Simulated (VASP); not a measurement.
Write the native input for VASP 6.6.1 that does the following.

```yaml
Task: single point
Functional: PBEsol
Potentials_or_basis: VASP PAW PBE potentials, release 64 (Ra_sv, Se)
Cutoff: 500 eV
k_mesh: 6 × 6 × 6
Occupations: gaussian, width 0.05 eV
Spin: no spin polarisation
Dipole_correction: no
Further_INCAR_settings: ALGO = Normal; EDIFF = 1e-06; NBANDS = 15
```

The structure of RaSe lies in POSCAR:

```
RaSe
1.0
    0.0000000000      3.7070114658      3.7070114658
    3.7070114658      0.0000000000      3.7070114658
    3.7070114658      3.7070114658      0.0000000000
Ra Se
1 1
Direct
    0.0000000000      0.0000000000      0.0000000000
    0.2500000000      0.2500000000      0.2500000000
```

These files were run (other wordings do the same):

INCAR

```
SYSTEM = RaSe
  PREC = Accurate
  ENCUT = 500
  EDIFF = 1E-6
  ISMEAR = 0
  SIGMA = 0.05
  LREAL = .FALSE.
  LASPH = .TRUE.
  NELM = 120
  ALGO = Normal
  ISIF = 2
  LWAVE = .FALSE.
  LCHARG = .TRUE.
  GGA = PS
  LELF = .TRUE.
  LVHAR = .TRUE.
  NBANDS = 15
  GGA_COMPAT = .FALSE.
```

KPOINTS

```
Automatic mesh
0
G
  6 6 6
  0 0 0
```

Potentials or basis: VASP PAW PBE potentials, release 64 (Ra_sv, Se).

Launch:

```console
$ cat potpaw_PBE.64/Ra_sv/POTCAR potpaw_PBE.64/Se/POTCAR > POTCAR
$ mpirun -np 1 vasp_std > vasp.out
```

It gave:

```yaml
Pressure: 0.0 GPa
Band_gap_on_the_k_mesh: 1.91 eV (least direct gap 2.61 eV)
```

Caveat: the PAW data sets were made with another functional, which shifts forces and pressure a little; spin-orbit coupling is left out, which moves the levels of the heavy elements.

Run time: 64 s on 1 thread of AMD EPYC 7R43 64-Core Processor (Zen 3), on a shared host, peak memory 0.22 GiB.
